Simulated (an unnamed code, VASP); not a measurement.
OsBr2: VASP beside the unnamed code

```
Os Br
1.0
     3.54423    0.00000    0.00000
    -1.77212    3.06940    0.00000
     0.00000    0.00000   30.62400
Os Br
1 2
Direct
  0.33333 0.66667 0.29389
  0.66667 0.33333 0.34697
  0.66667 0.33333 0.24080
```

Alike in both runs: task single point; functional PBE; k mesh 12 × 12 × 1; occupations fermi-dirac, width 0.02 eV; no spin polarisation.

```csv
,VASP,unnamed code
version,VASP 6.6.1,unnamed code
potentials or method,"VASP PAW PBE potentials, release 64 (Os, Br)","plane waves, PAW"
plane-wave cutoff (eV),520,420
valence electrons in the cell,22,30
```

|  | VASP | unnamed code | unnamed code less VASP |
| --- | --- | --- | --- |
| rms of the force components (eV/Å) | 0.064 | 0.055 | -0.0089 |

Atom by atom the forces differ by 0.009 eV/Å (rms over components). The functional is the same, so the differences come from potentials, cutoffs and numerics. VASP's potentials hold 22 valence electrons a cell and the unnamed code's 30, so a difference there can come from the potentials and not from the codes.

Spin-orbit coupling is off throughout.

How long it took:

|  | VASP | unnamed code |
| --- | --- | --- |
| wall time | not given | 7.6 s |
| run on | 1 core | 2 threads |
| processor | Intel Xeon 6975P-C (Granite Rapids) | AMD EPYC 7R13 (Zen 3) |
| launch command | `mpirun -np 1 vasp_std > vasp.out` | `dft run input.yaml --threads 2 --pin off --max-ram 20275MiB --backend cpu --events-out ev --progress --plain --runs-dir out` |

Each run was timed once on a shared host, so it is rough. A run may also have computed things that aren't shown. The unnamed code was a development build.
